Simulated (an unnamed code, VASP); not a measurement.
In3SbTe2 in VASP and in the unnamed code

```xyz
6
Lattice="4.4203 0.0000 0.0000 -2.2102 3.8281 0.0000 0.0000 0.0000 10.7182" Properties=species:S:1:pos:R:3 pbc="T T T"
In    0.0000    0.0000    5.3591
In    0.0000    2.5521    1.6624
In    2.2102    1.2760    9.0559
Sb    0.0000    0.0000    0.0000
Te    0.0000    2.5521    7.1863
Te    2.2102    1.2760    3.5320
```

Alike in both runs: functional PBE; k mesh 9 × 9 × 4; occupations gaussian, width 0.1 eV; no spin polarisation.

The unnamed code relaxed the structure, and its values are those at the end. VASP's run is a single point on that final structure, the one shown.

|  | VASP | unnamed code |
| --- | --- | --- |
| version | VASP 6.6.1 | unnamed code |
| potentials or method | VASP PAW PBE potentials, release 64 (In_d, Sb, Te) | scalar-relativistic, plane waves, PAW |
| plane-wave cutoff (eV) | 520 | 420 |
| valence electrons in the cell | 56 | 86 |

The unnamed code gave:

```
gap on the k mesh at the Fermi level (eV) : none
pressure (GPa)                            : 0.0
```

Q: Which values does VASP return?

A: gap on the k mesh at the Fermi level (eV): none; pressure (GPa): -0.1.

A gap of «none» marks a metal or a gap that the smearing closes. With one functional, cell and mesh, what is left measures potentials, basis and numerics. VASP's potentials hold 56 valence electrons a cell and the unnamed code's 86, so a difference there can come from the potentials and not from the codes.

Spin-orbit coupling is off throughout.

Time and hardware:

|  | VASP | unnamed code |
| --- | --- | --- |
| wall time | not given | 122 s |
| run on | 1 core | 1 thread |
| processor | Intel Xeon 6975P-C (Granite Rapids) | Arm Neoverse V2 |
| launch command | `mpirun -np 1 vasp_std > vasp.out` | `dft run input.yaml --threads 1 --pin off --max-ram 2560MiB --backend cpu --events-out ev --progress --plain --runs-dir out` |

Each run was timed once on a host shared with other jobs, which can slow it. The unnamed code's time covers its whole relaxation, of 5 steps. The unnamed code was a development build.
